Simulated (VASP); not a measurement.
**CoW3: single point with PBEsol**

Crystal: CoW3.

```
Co W
1.0
     3.85824    0.00000    0.00000
     0.00000    3.85824    0.00000
     0.00000    0.00000    3.85824
Co W
1 3
Direct
  0.00000 0.00000 0.03240
  0.00000 0.50000 0.50000
  0.50000 0.00000 0.50000
  0.50000 0.50000 0.00000
```

This cell differs from its parent crystal: all Co atoms moved +0.125 Å, as atom 1 along Cartesian [0 0 1].

```
Program             : VASP 6.6.1
Task                : single point
Functional          : PBEsol
Potentials or basis : VASP PAW PBE potentials, release 64 (Co, W_sv)
Cutoff              : 520 eV
k mesh              : 12 × 12 × 12
Occupations         : gaussian, width 0.15 eV
Spin                : no spin polarisation
```

| Quantity | Value |
| --- | --- |
| Pressure | 1.4 GPa |
| Largest force | 0.941 eV/Å |
| Band gap on the k mesh | zero (an odd number of electrons rules out a gap without spin polarisation) |

Forces on the atoms (eV/Å):
```
Co   0.000  0.000 -0.941
W    0.000  0.000  0.570
W    0.000  0.000  0.570
W    0.000  0.000 -0.199
```

Stress tensor (GPa, compression positive):
```
1.56 0.00 0.00
0.00 1.56 0.00
0.00 0.00 0.95
```

Levels at points of the mesh, in eV from the Fermi level:
```csv
k point,band 22,band 23,band 24,band 25,band 26,band 27,band 28,band 29
"(0.00, 0.00, 0.00)",-1.08,0.37,0.39,2.96,2.96,2.97,3.22,3.22
"(0.50, 0.00, 0.00)",-1.97,-1.05,0.02,0.26,0.28,0.67,1.00,1.84
"(0.00, 0.00, 0.50)",-1.91,-1.17,0.17,0.23,0.23,0.69,0.92,1.90
"(0.50, 0.50, 0.00)",-1.90,-1.90,-1.82,-1.02,0.51,0.51,1.08,1.08
"(0.00, 0.50, 0.50)",-1.99,-1.88,-1.81,-0.94,0.57,0.61,1.02,1.04
"(0.50, 0.50, 0.50)",-0.86,-0.86,-0.86,0.54,0.54,0.54,1.28,2.55
```

Wall time 8.9 min on 1 thread of Intel(R) Xeon(R) Platinum 8259CL CPU @ 2.50GHz (Skylake/Cascade Lake), with other jobs on the host, peak memory 0.41 GiB.

Caveat: the cell differs from its parent crystal (all Co atoms moved +0.125 Å, as atom 1 along Cartesian [0 0 1]); the PAW data sets were made with another functional, which shifts forces and pressure a little; spin-orbit coupling is left out, which moves the levels of the heavy elements; the run has no spin polarisation. Spin polarisation is off, so any magnetic state and its effect on volume and gap are missing.
